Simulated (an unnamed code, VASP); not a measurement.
## One calculation of In2Sb, two programs

```xyz
6
Lattice="5.4155 0.0000 0.0000 -2.7077 4.6899 0.0000 0.0000 0.0000 6.4473" Properties=species:S:1:pos:R:3 pbc="T T T"
In    2.7077    1.5633    1.6118
In    0.0000    3.1266    4.8355
In    0.0000    0.0000    3.2237
In    0.0000    0.0000    0.0000
Sb    2.7077    1.5633    4.8355
Sb    0.0000    3.1266    1.6118
```

Alike in both runs: task single point; functional r2SCAN; k mesh 6 × 6 × 6; occupations gaussian, width 0.15 eV; no spin polarisation.

|  | VASP | unnamed code |
| --- | --- | --- |
| version | VASP 6.6.1 | unnamed code |
| potentials or method | VASP PAW PBE potentials, release 64 (In_d, Sb) | scalar-relativistic, plane waves, PAW |
| plane-wave cutoff (eV) | 520 | 500 |
| valence electrons in the cell | 62 | 82 |

```csv
,VASP,unnamed code,unnamed code less VASP
gap on the k mesh at the Fermi level (eV),none,none,-
pressure (GPa),0.2,0.2,-0.01
"traceless stress, the component that is largest in VASP (GPa)",-0.30,-0.30,+0.004
```

VASP's potentials were made for PBE, not for r2SCAN. A gap of «none» marks a metal or a gap that the smearing closes. VASP's potentials hold 62 valence electrons a cell and the unnamed code's 82, so a difference there can come from the potentials and not from the codes.

Neither program's run includes spin-orbit coupling.

Time and hardware:

|  | VASP | unnamed code |
| --- | --- | --- |
| wall time | not given | 13 s |
| run on | 1 core | 2 threads |
| processor | Intel Xeon 6975P-C (Granite Rapids) | Intel Xeon Platinum 8259CL (Skylake/Cascade Lake) |
| launch command | `mpirun -np 1 vasp_std > vasp.out` | `dft run input.yaml --threads 2 --pin off --max-ram 5120MiB --backend cpu --events-out ev --progress --plain --runs-dir out` |

Each run was timed once on a shared host, so it is rough. A run may also have computed things that aren't shown. The unnamed code was a development build. These times show the scale of the cost.
